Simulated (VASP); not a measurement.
Mg2V:

```xyz
3
Lattice="0.0000 2.9073 2.9073 2.9073 0.0000 2.9073 2.9073 2.9073 0.0000" Properties=species:S:1:pos:R:3 pbc="T T T"
Mg    1.4536    1.4536    1.4536
Mg    4.3609    4.3609    4.3609
V     0.0000    0.0000    0.0000
```

```yaml
Program: VASP 6.6.1
Task: relaxation of cell and atoms
Functional: PBE
Potentials_or_basis: VASP PAW PBE potentials, release 64 (Mg, V_sv)
Cutoff: 600 eV
k_mesh: 6 × 6 × 6
Occupations: gaussian, width 0.1 eV
Spin: collinear spin, ferromagnetic start
Starting_moments: "[0.0, 0.0, 2.55] μB"
```

At the start: pressure 32.2 GPa; volume 16.38 Å³/atom.

How do energy, volume and symmetry change on relaxing?

Over 4 steps the energy falls by 410.1 meV/atom and the volume is 23.40 Å³/atom (+42.8 %); space group Fm-3m (No. 225, to 0.1 Å) before and after; moment 0.00 μB per cell.

The path:
```
step  energy change (eV)  largest force (eV/Å)  pressure (GPa)  volume (Å³)
   1              0.0000                0.0000           32.18        49.15
   2             -1.1587                0.0000           -3.24        76.46
   3             -1.2057                0.0000            2.43        66.29
   4             -1.2304                0.0000           -0.20        70.19
```

Final structure:
```
Mg V
1.0
     0.00000    3.27396    3.27396
     3.27396    0.00000    3.27396
     3.27396    3.27396    0.00000
Mg V
2 1
Cartesian
  1.6370 1.6370 1.6370
  4.9109 4.9109 4.9109
  0.0000 3.2740 3.2740
```

Caveat: the volume moved by over 15 % at a fixed basis, so the end points are rough; the moments typed at the start vanished in this run.

Run time: the PBE cell relaxation behind this (3 atoms in its input) took 4.5 min of wall time on one MPI rank of Intel Xeon Platinum 8488C (Sapphire Rapids). Launch command: `mpirun -np 1 vasp_std > vasp.out`. The host was shared, so the time is rough.
